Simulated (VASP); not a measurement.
# CoSi in VASP: single point with PBEsol

Aim: the single point of CoSi with PBEsol.

Program: VASP 6.6.1. These are calculated values, not measurements. Logs are shortened: lines on timing, memory, paths and dates and some standing lists are left out, and cuts for length are marked.

## (1) The cell of the first run

The cell holds a slab with vacuum, 20 atoms: a = 4.386 Å, b = 4.386 Å, c = 24.687 Å, α = 90.00°, β = 90.00°, γ = 90.00°.

## (2) Single point, PBEsol

File INCAR:

```
ALGO = Normal ; DIPOL = 0.5 0.5 0.500
EDIFF = 1E-6 ; ENCUT = 520
GGA = PS ; IDIPOL = 3
ISIF = 2 ; ISMEAR = 0
LASPH = T ; LCHARG = T
LDIPOL = T ; LELF = T
LREAL = Auto ; LVACPOTAV = T
LVHAR = T ; LWAVE = F
NBANDS = 81 ; NELM = 60
PREC = Accurate ; SIGMA = 0.1
```

File KPOINTS:

```
k-points
0
Gamma
  8 8 1
```

File POSCAR:

```
CoSi
1.0
    4.3858255811      0.0000000000      0.0000000000
    0.0000000000      4.3858255811      0.0000000000
    0.0000000000      0.0000000000     24.6870215039
Co Si
10 10
Direct
    0.8543555341      0.8543555341      0.3038033567
    0.1456444659      0.3543555341      0.3408823677
    0.6456444659      0.1456444659      0.3926319256
    0.3543555341      0.6456444659      0.4297109366
    0.8543555341      0.8543555341      0.4814604945
    0.1456444659      0.3543555341      0.5185395055
    0.6456444659      0.1456444659      0.5702890634
    0.3543555341      0.6456444659      0.6073680744
    0.8543555341      0.8543555341      0.6591176323
    0.1456444659      0.3543555341      0.6961966433
    0.6566711557      0.3433288443      0.3057623269
    0.3433288443      0.8433288443      0.3389233976
    0.8433288443      0.6566711557      0.3945908958
    0.1566711557      0.1566711557      0.4277519665
    0.6566711557      0.3433288443      0.4834194646
    0.3433288443      0.8433288443      0.5165805354
    0.8433288443      0.6566711557      0.5722480335
    0.1566711557      0.1566711557      0.6054091042
    0.6566711557      0.3433288443      0.6610766024
    0.3433288443      0.8433288443      0.6942376731
```

Potentials or basis: VASP PAW PBE potentials, release 64 (Co, Si).

Run with:

```console
> cat potpaw_PBE.64/Co/POTCAR potpaw_PBE.64/Si/POTCAR > POTCAR
> mpirun -np 1 vasp_std > vasp.out
```

OUTCAR:

```text
EDIFF = 1E-6
   ENCUT = 520
   GGA = PS
   ISIF = 2
   ISMEAR = 0
   LASPH = T
   LREAL = Auto
   NELM = 60
   PREC = Accurate

 ion  position               nearest neighbor table
   1  0.854  0.854  0.304-  11 2.31  12 2.31  11 2.40  12 2.40  13 2.40   2 2.70   2 2.70   3 2.70

   2  0.146  0.354  0.341-  13 2.30  11 2.31  12 2.31  14 2.31  11 2.40  12 2.40   1 2.70   1 2.70
                             4 2.70   3 2.70   3 2.70
   3  0.646  0.146  0.393-  12 2.30  11 2.31  13 2.31  14 2.31  15 2.40  13 2.40  14 2.40   4 2.70
                             4 2.70   1 2.70   5 2.70   2 2.70   2 2.70
   4  0.354  0.646  0.430-  15 2.30  13 2.31  14 2.31  16 2.31  12 2.40  13 2.40  14 2.40   3 2.70
                             3 2.70   6 2.70   2 2.70   5 2.70   5 2.70
   5  0.854  0.854  0.481-  14 2.30  13 2.31  15 2.31  16 2.31  17 2.40  15 2.40  16 2.40   6 2.70
                             6 2.70   3 2.70   7 2.70   4 2.70   4 2.70
   6  0.146  0.354  0.519-  17 2.30  18 2.31  16 2.31  15 2.31  14 2.40  16 2.40  15 2.40   5 2.70
                             5 2.70   8 2.70   4 2.70   7 2.70   7 2.70
   7  0.646  0.146  0.570-  16 2.30  18 2.31  17 2.31  15 2.31  19 2.40  18 2.40  17 2.40   8 2.70
                             8 2.70   5 2.70   9 2.70   6 2.70   6 2.70
   8  0.354  0.646  0.607-  19 2.30  20 2.31  18 2.31  17 2.31  16 2.40  18 2.40  17 2.40   7 2.70
                             7 2.70  10 2.70   6 2.70   9 2.70   9 2.70
   9  0.854  0.854  0.659-  18 2.30  20 2.31  19 2.31  17 2.31  20 2.40  19 2.40  10 2.70  10 2.70
                             7 2.70   8 2.70   8 2.70
  10  0.146  0.354  0.696-  20 2.31  19 2.31  20 2.40  19 2.40  18 2.40   9 2.70   9 2.70   8 2.70

  11  0.657  0.343  0.306-   3 2.31   2 2.31   1 2.31   2 2.40   1 2.40  12 2.71  12 2.71  13 2.71

  12  0.343  0.843  0.339-   3 2.30   2 2.31   1 2.31   4 2.40   2 2.40   1 2.40  11 2.71  11 2.71
                            14 2.71  13 2.71  13 2.71
  13  0.843  0.657  0.395-   2 2.30   5 2.31   4 2.31   3 2.31   4 2.40   3 2.40   1 2.40  15 2.71
                            14 2.71  14 2.71  11 2.71  12 2.71  12 2.71
  14  0.157  0.157  0.428-   5 2.30   4 2.31   3 2.31   2 2.31   6 2.40   4 2.40   3 2.40  15 2.71
                            15 2.71  13 2.71  13 2.71  12 2.71  16 2.71
  15  0.657  0.343  0.483-   4 2.30   5 2.31   6 2.31   7 2.31   3 2.40   5 2.40   6 2.40  13 2.71
                            14 2.71  14 2.71  17 2.71  16 2.71  16 2.71
  16  0.343  0.843  0.517-   7 2.30   6 2.31   5 2.31   4 2.31   8 2.40   6 2.40   5 2.40  18 2.71
                            17 2.71  17 2.71  14 2.71  15 2.71  15 2.71
  17  0.843  0.657  0.572-   6 2.30   7 2.31   8 2.31   9 2.31   5 2.40   7 2.40   8 2.40  16 2.71
                            16 2.71  18 2.71  18 2.71  19 2.71  15 2.71
  18  0.157  0.157  0.605-   9 2.30   6 2.31   7 2.31   8 2.31   7 2.40   8 2.40  10 2.40  16 2.71
                            17 2.71  17 2.71  20 2.71  19 2.71  19 2.71
  19  0.657  0.343  0.661-   8 2.30   9 2.31  10 2.31   7 2.40   9 2.40  10 2.40  20 2.71  20 2.71
                            17 2.71  18 2.71  18 2.71
  20  0.343  0.843  0.694-   8 2.31   9 2.31  10 2.31   9 2.40  10 2.40  19 2.71  19 2.71  18 2.71

  LATTYP: Found a simple tetragonal cell.
 ALAT       =     4.3858255811
 C/A-ratio  =     5.6288197165

  Lattice vectors:

 A1 = (   4.3858255811,   0.0000000000,   0.0000000000)
 A2 = (   0.0000000000,   4.3858255811,   0.0000000000)
 A3 = (   0.0000000000,   0.0000000000,  24.6870215039)

Analysis of symmetry for initial positions (statically):
=====================================================================
 Subroutine PRICEL returns:
 Original cell was already a primitive cell.

 Routine SETGRP: Setting up the symmetry group for a
 simple tetragonal supercell.

 Subroutine GETGRP returns: Found  2 space group operations
 (whereof  1 operations were pure point group operations)
 out of a pool of 16 trial point group operations.

The static configuration has the point symmetry C_1 .
 The point group associated with its full space group is C_2 .

Analysis of symmetry for dynamics (positions and initial velocities):
=====================================================================
 Subroutine PRICEL returns:
 Original cell was already a primitive cell.

 Routine SETGRP: Setting up the symmetry group for a
 simple tetragonal supercell.

 Subroutine GETGRP returns: Found  2 space group operations
 (whereof  1 operations were pure point group operations)
 out of a pool of 16 trial point group operations.

The dynamic configuration has the point symmetry C_1 .
 The point group associated with its full space group is C_2 .

 Subroutine INISYM returns: Found  2 space group operations
 (whereof  1 operations are pure point group operations),
 and found     1 'primitive' translations

----------------------------------------------------------------------------------------

                                     Primitive cell

  volume of cell :     474.8664

  direct lattice vectors                    reciprocal lattice vectors
     4.385825581  0.000000000  0.000000000     0.228007243  0.000000000  0.000000000
     0.000000000  4.385825581  0.000000000     0.000000000  0.228007243  0.000000000
     0.000000000  0.000000000 24.687021504     0.000000000  0.000000000  0.040507114

  length of vectors
     4.385825581  4.385825581 24.687021504     0.228007243  0.228007243  0.040507114

  position of ions in fractional coordinates (direct lattice)
     0.854355534  0.854355534  0.303803357
     0.145644466  0.354355534  0.340882368
     0.645644466  0.145644466  0.392631926
     0.354355534  0.645644466  0.429710937
     0.854355534  0.854355534  0.481460494
     0.145644466  0.354355534  0.518539506
[... 12 lines left out ...]
     0.656671156  0.343328844  0.661076602
     0.343328844  0.843328844  0.694237673

  ion indices of the primitive-cell ions
   primitive index   ion index
                 1           1
                 2           2
                 3           3
                 4           4
                 5           5
                 6           6
[... 12 lines left out ...]
                19          19
                20          20

----------------------------------------------------------------------------------------

 KPOINTS: k-points

Automatic generation of k-mesh.
 Grid dimensions read from file:
 generate k-points for:    8    8    1

 Generating k-lattice:

  Cartesian coordinates                     Fractional coordinates (reciprocal lattice)
     0.028500905  0.000000000  0.000000000     0.125000000  0.000000000  0.000000000
     0.000000000  0.028500905  0.000000000     0.000000000  0.125000000  0.000000000
     0.000000000  0.000000000  0.040507114     0.000000000  0.000000000  1.000000000

  Length of vectors
     0.028500905  0.028500905  0.040507114

  Shift w.r.t. Gamma in fractional coordinates (k-lattice)
     0.000000000  0.000000000  0.000000000

 Subroutine IBZKPT returns following result:
 ===========================================

 Found     25 irreducible k-points:

 Following reciprocal coordinates:
            Coordinates               Weight
  0.000000  0.000000  0.000000      1.000000
  0.125000  0.000000  0.000000      2.000000
  0.000000  0.125000  0.000000      2.000000
  0.250000  0.000000  0.000000      2.000000
  0.000000  0.250000  0.000000      2.000000
  0.375000  0.000000  0.000000      2.000000
[... 16 lines left out ...]
  0.500000  0.375000  0.000000      2.000000
 -0.375000  0.500000  0.000000      2.000000
   k-points           NKPTS =     25   k-points in BZ     NKDIM =     25   number of bands    NBANDS=     81
   number of dos      NEDOS =    301   number of ions     NIONS =     20
   total plane-waves  NPLWV = 248832
   dimension x,y,z NGX =    36 NGY =   36 NGZ =  192
   dimension x,y,z NGXF=    72 NGYF=   72 NGZF=  384
   ions per type =              10  10
   NGX,Y,Z   is equivalent  to a cutoff of  13.65, 13.65, 12.93 a.u.
   NGXF,Y,Z  is equivalent  to a cutoff of  27.29, 27.29, 25.86 a.u.
 SYSTEM =  unknown system
   PREC   = accura    normal or accurate (medium, high low for compatibility)
   ISTART =      0    job   : 0-new  1-cont  2-samecut
   ICHARG =      2    charge: 1-file 2-atom 10-const
   ISPIN  =      1    spin polarized calculation?
   LNONCOLLINEAR =      F non collinear calculations
   LSORBIT =      F    spin-orbit coupling
   LASPH  =      T    aspherical Exc in radial PAW
   ENCUT  =  520.0 eV  38.22 Ry    6.18 a.u.   8.15  8.15 45.90*2*pi/ulx,y,z
   NELM   =     60;   NELMIN=  2; NELMDL= -5     # of ELM steps
   EDIFF  = 0.1E-05   stopping-criterion for ELM
   LREAL  =      T    real-space projection
   EDIFFG = 0.1E-04   stopping-criterion for IOM
   NSW    =      0    number of steps for IOM
   IBRION =     -1    ionic relax: 0-MD 1-quasi-New 2-CG
   NFREE  =      0    steps in history (QN), initial steepest desc. (CG)
   ISIF   =      2    stress and relaxation
   ISYM   =      2    0-nonsym 1-usesym 2-fastsym
   POTIM  = 0.5000    time-step for ionic-motion
   TEBEG  =    0.0;   TEEND  =   0.0 temperature during run
   PSTRESS=    0.0 pullay stress
   NELECT =     130.0000    total number of electrons
   NUPDOWN=      -1.0000    fix difference up-down
   EMIN   =  10.00;   EMAX   =-10.00  energy-range for DOS
   EFERMI =   0.00;   METHOD = LEGACY
   ISMEAR =     0;   SIGMA  =   0.10  broadening in eV -4-tet -1-fermi 0-gaus
   EFERMI_NEDOS =   21; number of points for ismear=-14 and -15
   IALGO  =     38    algorithm
   IMIX   =      4    mixing-type and parameters
     AMIX     =   0.40;   BMIX     =  1.00
     AMIX_MAG =   1.60;   BMIX_MAG =  1.00
  volume/ion in A,a.u.               =      23.74       160.23
  Fermi-wavevector in a.u.,A,eV,Ry     =   1.062997  2.008774 15.374082  1.129963
  Thomas-Fermi vector in A             =   2.198467
   LORBIT       =      0    0 simple, 1 ext, 2 COOP (PROOUT), +10 PAW based schemes
   GGA     = PS    functional components
   LHFCALC =     F    Hartree Fock is set to
   AEXX    =    0.0000 exact exchange contribution
   IVDW    =     0    specifies the selected vdW correction
   LEPSILON=     F    determine dielectric tensor
   LRPA    =     F    only Hartree local field effects (RPA)
 non-spin polarized calculation
 Gauss-broadening in eV      SIGMA  =   0.10
  energy-cutoff  :      520.00
  volume of cell :      474.87
 maximum number of plane-waves:     12848
 NGX is ok and might be reduce to    36

 dipolmoment           0.000000      0.000000     -0.000000 electrons x Angstroem

 number of electron     129.9999994 magnetization

 dipolmoment           0.000000      0.000000      0.000000 electrons x Angstroem

 Free energy of the ion-electron system (eV)
  ---------------------------------------------------
  ext. energy  EPLUGINS =         0.00000000
  ---------------------------------------------------
  free energy    TOTEN  =      -143.76025199 eV

  energy without entropy =     -143.71816060  energy(sigma->0) =     -143.73920629

 E-fermi :   3.0194     XC(G=0):  -6.6818

 val. band max:        3.0090781427   @ k =  -0.1250   0.3750   0.0000
 cond. band min:       3.0371939553   @ k =   0.5000   0.1250   0.0000
 fundamental gap:      0.0281158126
 Fermi energy:         3.0193594547

 k-point     1 :       0.0000    0.0000    0.0000
  band No.  band energies     occupation
      1     -10.6541      2.00000
      2      -9.7840      2.00000
      3      -8.5181      2.00000
      4      -7.0262      2.00000
      5      -5.6323      2.00000
      6      -5.1302      2.00000
[... 69 lines left out ...]
     76       5.4880      0.00000
     77       5.4890      0.00000
[... 1838 lines left out ...]
     76       6.0555      0.00000
     77       6.7375      0.00000

 [... further k-points ...]

 [bands above 77 left out]

------------------------ aborting loop because EDIFF is reached ----------------------------------------

  FORCE on cell =-STRESS in cart. coord.  units (eV):
  Direction    XX          YY          ZZ          XY          YZ          ZX
  --------------------------------------------------------------------------------------
  -------------------------------------------------------------------------------------
  Total       -9.2937620     -9.5024529     -2.8364725      0.0000000      0.0000000      1.0990253
  in kB      -31.3567268    -32.0608402     -9.5701281      0.0000000      0.0000000      3.7080610
  external PRESSURE =     -24.3292317 kB  Pullay stress =       0.0000000 kB

 VOLUME and BASIS-vectors are now :
 -----------------------------------------------------------------------------
  energy-cutoff  :      520.00
  volume of cell :      474.87
      direct lattice vectors                 reciprocal lattice vectors
     4.385825581  0.000000000  0.000000000     0.228007243  0.000000000  0.000000000
     0.000000000  4.385825581  0.000000000     0.000000000  0.228007243  0.000000000
     0.000000000  0.000000000 24.687021504     0.000000000  0.000000000  0.040507114

 POSITION                                       TOTAL-FORCE (eV/Angst)
 -----------------------------------------------------------------------------------
      3.74705      3.74705      7.50000        -0.553047     -0.288906      1.152556
      0.63877      1.55414      8.41537         0.389330     -0.075489      0.196043
      2.83168      0.63877      9.69291         0.050220      0.072058      0.346702
      1.55414      2.83168     10.60828         0.078887     -0.012418     -0.015768
      3.74705      3.74705     11.88583        -0.032005     -0.047325      0.132329
      0.63877      1.55414     12.80120         0.032005     -0.047325     -0.132329
[... 12 lines left out ...]
      2.88005      1.50578     16.32001         0.096428     -0.087101      1.037952
      1.50578      3.69869     17.13866        -0.161069      0.499680      0.039535
 -----------------------------------------------------------------------------------
    total drift:                                0.000000      0.002816     -0.000000

  FREE ENERGIE OF THE ION-ELECTRON SYSTEM (eV)
  ---------------------------------------------------
  free  energy   TOTEN  =      -143.7602519902 eV

  energy  without entropy=     -143.7181605951  energy(sigma->0) =     -143.73920629

 vacuum level on the upper side and lower side of the slab         7.604         7.604
```

Wall time 64 min (1 thread of Intel Xeon Platinum 8375C at 2.90GHz (Ice Lake), shared host); peak memory 0.9 GiB.

Results:

```yaml
Free_energy: -143.7603 eV
Largest_force: 1.311 eV/Å
Band_gap_on_the_k_mesh: zero (bands 65 and 66 overlap by 0.33 eV)
```

Forces on the atoms (eV/Å):
```
Co  -0.553 -0.289  1.153
Co   0.389 -0.075  0.196
Co   0.050  0.072  0.347
Co   0.079 -0.012 -0.016
Co  -0.032 -0.047  0.132
Co   0.032 -0.047 -0.132
Co  -0.079 -0.012  0.016
Co  -0.050  0.072 -0.347
Co  -0.389 -0.075 -0.196
Co   0.553 -0.289 -1.153
Si   0.161  0.500 -0.040
Si  -0.096 -0.087 -1.038
Si   0.002 -0.044 -0.481
Si  -0.032  0.001 -0.186
Si   0.022 -0.017 -0.004
Si  -0.022 -0.017  0.004
Si   0.032  0.001  0.186
Si  -0.002 -0.044  0.481
Si   0.096 -0.087  1.038
Si  -0.161  0.500  0.040
```

Caveat: the PAW data sets were made with another functional, which shifts forces and pressure a little. Spin polarisation is off, so any magnetic state and its effect on volume and gap are missing.

The gap in the log of VASP goes by the Fermi energy; the results here count the filled bands.